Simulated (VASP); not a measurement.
# MgO: single point with PBEsol

System: MgO, a slab with vacuum.

```
Mg O
1.0
     2.98043    0.00000    0.00000
     0.00000    2.98043    0.00000
     0.00000    0.00000   28.64489
Mg O
7 7
Direct
  0.50000 0.50000 0.28007
  0.00000 0.00000 0.35270
  0.50000 0.50000 0.42645
  0.00000 0.00000 0.50000
  0.50000 0.50000 0.57355
  0.00000 0.00000 0.64730
  0.50000 0.50000 0.71993
  0.00000 0.00000 0.27842
  0.50000 0.50000 0.35299
  0.00000 0.00000 0.42641
  0.50000 0.50000 0.50000
  0.00000 0.00000 0.57359
  0.50000 0.50000 0.64701
  0.00000 0.00000 0.72158
```

```
Program                : VASP 6.6.1
Task                   : single point
Functional             : PBEsol
Potentials or basis    : VASP PAW PBE potentials, release 64 (Mg, O)
Cutoff                 : 520 eV
k mesh                 : 8 × 8 × 1
Occupations            : gaussian, width 0.05 eV
Spin                   : no spin polarisation
Dipole correction      : yes
Further INCAR settings : ALGO = Normal; EDIFF = 1e-07; NBANDS = 41
```

| Item | Value |
| --- | --- |
| Largest force | 0.019 eV/Å |
| Band gap on the k mesh | 3.72 eV |

Forces in eV/Å, atoms in the order of the input:
```
Mg   0.000  0.000  0.019
Mg   0.000  0.000  0.006
Mg   0.000  0.000  0.000
Mg   0.000  0.000  0.000
Mg   0.000  0.000  0.000
Mg   0.000  0.000 -0.006
Mg   0.000  0.000 -0.019
O    0.000  0.000 -0.001
O    0.000  0.000 -0.001
O    0.000  0.000  0.001
O    0.000  0.000  0.000
O    0.000  0.000 -0.001
O    0.000  0.000  0.001
O    0.000  0.000  0.001
```

Levels at points of the mesh, in eV from the valence-band top:
```csv
k point,band 25,band 26,band 27,band 28,band 29,band 30,band 31,band 32
"(0.00, 0.00, 0.00)",-0.09,-0.09,0.00,0.00,3.72,3.79,5.08,5.51
"(0.50, 0.00, 0.00)",-0.64,-0.57,-0.27,-0.27,6.87,6.88,7.72,7.85
"(0.50, 0.50, 0.00)",-1.46,-1.44,-0.58,-0.58,8.54,8.55,9.13,9.13
```

Run time: 5 min on 1 thread of Intel(R) Xeon(R) Platinum 8375C CPU @ 2.90GHz (Ice Lake), on a shared host, peak memory 0.39 GiB.

Caveat: the PAW data sets were made with another functional, which shifts forces and pressure a little.
